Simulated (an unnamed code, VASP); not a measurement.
# Two plane-wave programs on NbN

```
CELL_PARAMETERS angstrom
0.00000 2.21072 2.21072
2.21072 0.00000 2.21072
2.21072 2.21072 0.00000
ATOMIC_POSITIONS crystal
Nb 0.00000 0.00000 0.00000
N 0.50000 0.50000 0.50000
```

Alike in both runs: functional PBE; k mesh 16 × 16 × 16; occupations gaussian, width 0.1 eV; no spin polarisation.

The unnamed code relaxed the structure, and its values are those at the end. VASP's run is a single point on that final structure, the one shown.

```csv
,VASP,unnamed code
version,VASP 6.6.1,unnamed code
potentials or method,"VASP PAW PBE potentials, release 64 (Nb_sv, N)","scalar-relativistic, plane waves, PAW"
plane-wave cutoff (eV),600,420
valence electrons in the cell,18,18
```

The unnamed code gave:

| Quantity | Value |
| --- | --- |
| gap on the k mesh at the Fermi level (eV) | none |
| pressure (GPa) | 0.0 |

Estimate VASP's values.

gap on the k mesh at the Fermi level (eV): none; pressure (GPa): -0.7.

A gap of «none» marks a metal or a gap that the smearing closes.

Cost of the runs:

|  | unnamed code | VASP |
| --- | --- | --- |
| wall time | 12 s | not given |
| run on | 4 threads | 1 core |
| processor | AMD EPYC 7R43 (Zen 3) | Intel Xeon 8259CL |
| launch command | `dft run input.yaml --threads 4 --pin off --max-ram 12288MiB --backend cpu --events-out ev --progress --plain --runs-dir out` | `mpirun -np 1 vasp_std > vasp.out` |

Each run was timed once on a host shared with other jobs, which can slow it. The unnamed code's time covers its whole relaxation, of 7 steps. The unnamed code was a development build. These times show the scale of the cost.
